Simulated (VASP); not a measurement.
A run of VASP 6.6.1 is set up as follows.

File INCAR:

```
PREC = Accurate
ENCUT = 600
EDIFF = 1E-6
ISMEAR = 0
SIGMA = 0.1
LREAL = False
LASPH = True
NELM = 60
ALGO = Normal
ISIF = 3
LWAVE = False
LCHARG = False
GGA = PE
IBRION = 2
NSW = 100
EDIFFG = -0.005
```

Contents of KPOINTS:

```
Automatic mesh
0
Gamma
  21 21 12
```

The input POSCAR:

```
Fe
1.0
    2.4576376783      0.0000000000      0.0000000000
   -1.2288188392      2.1283766627      0.0000000000
    0.0000000000      0.0000000000      3.8930777914
Fe
2
Direct
    0.3333333333      0.6666666667      0.2500000000
    0.6666666667      0.3333333333      0.7500000000
```

Potentials or basis: VASP PAW PBE potentials, release 64 (Fe).

The run is started by

```sh
$ cat potpaw_PBE.64/Fe/POTCAR > POTCAR
$ mpirun -np 1 vasp_std > vasp.out
```

Task: Predict the space group after relaxing (to 0.1 Å).

Result: P6_3/mmc (No. 194).

Task: Predict the relaxed volume.

Result: 10.17 Å³/atom.

Task: Estimate the band gap on the k mesh.

Result: Zero (bands 8 and 9 overlap by 1.88 eV).

Task: What does it give for the relaxed cell?

Result: a = 2.459 Å, b = 2.459 Å, c = 3.886 Å, α = 90.00°, β = 90.00°, γ = 120.00°.

Final structure:
```
CELL_PARAMETERS angstrom
2.45887 0.00000 0.00000
-1.22944 2.12945 0.00000
0.00000 0.00000 3.88574
ATOMIC_POSITIONS crystal
Fe 0.33333 0.66667 0.25000
Fe 0.66667 0.33333 0.75000
```

Caveat: the run has no spin polarisation. Spin polarisation is off, so any magnetic state and its effect on volume and gap are missing.

The PBE cell relaxation behind this (2 atoms in its input) took 3 min of wall time on one MPI rank of Intel Xeon 8259CL. The host was shared with other jobs, which can slow a run.
